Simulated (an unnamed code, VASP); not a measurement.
# Te2Mo: VASP beside the unnamed code

```
Te Mo
1.0
    -3.56355    0.00000    0.00000
    -1.78177   -3.08612    0.00000
     0.00000    0.00000   19.22622
Te Mo
4 2
Direct
  0.33333 0.33333 0.48138
  0.66667 0.66667 0.09841
  0.33333 0.33333 0.66753
  0.66667 0.66667 0.28456
  0.33333 0.33333 0.19149
  0.66667 0.66667 0.57446
```

Alike in both runs: task single point; functional r2SCAN; k mesh 9 × 9 × 2; occupations gaussian, width 0.05 eV; no spin polarisation.

|  | VASP | unnamed code |
| --- | --- | --- |
| version | VASP 6.6.1 | unnamed code |
| potentials or method | VASP PAW PBE potentials, release 64 (Te, Mo_sv) | scalar-relativistic, plane waves, PAW |
| plane-wave cutoff (eV) | 520 | 500 |
| valence electrons in the cell | 52 | 92 |

VASP gave:

- gap on the k mesh at the Fermi level (eV): 1.09
- least direct gap on the mesh (eV): 1.09
- rms of the force components (eV/Å): 0.013

Problem. What did the unnamed code give for the same quantities?

Solution. gap on the k mesh at the Fermi level (eV): 1.09; least direct gap on the mesh (eV): 1.09; rms of the force components (eV/Å): 0.010.

VASP's potentials were made for PBE, not for r2SCAN. Atom by atom the forces differ by 0.012 eV/Å (rms over components). With one functional, cell and mesh, what is left measures potentials, basis and numerics. VASP's potentials hold 52 valence electrons a cell and the unnamed code's 92, so a difference there can come from the potentials and not from the codes.

Spin-orbit coupling is off throughout.

Run times:

- unnamed code: 35 s of wall time on 2 threads of an Intel Xeon at 2.5 GHz (Skylake/Cascade Lake), started by `dft run input.yaml --threads 2 --pin off --max-ram 5120MiB --backend cpu --events-out ev --progress --plain --runs-dir out`.

Each time is that of a single run on a host shared with other jobs, which can slow it. A time includes anything else that the run computed. The unnamed code was a development build.
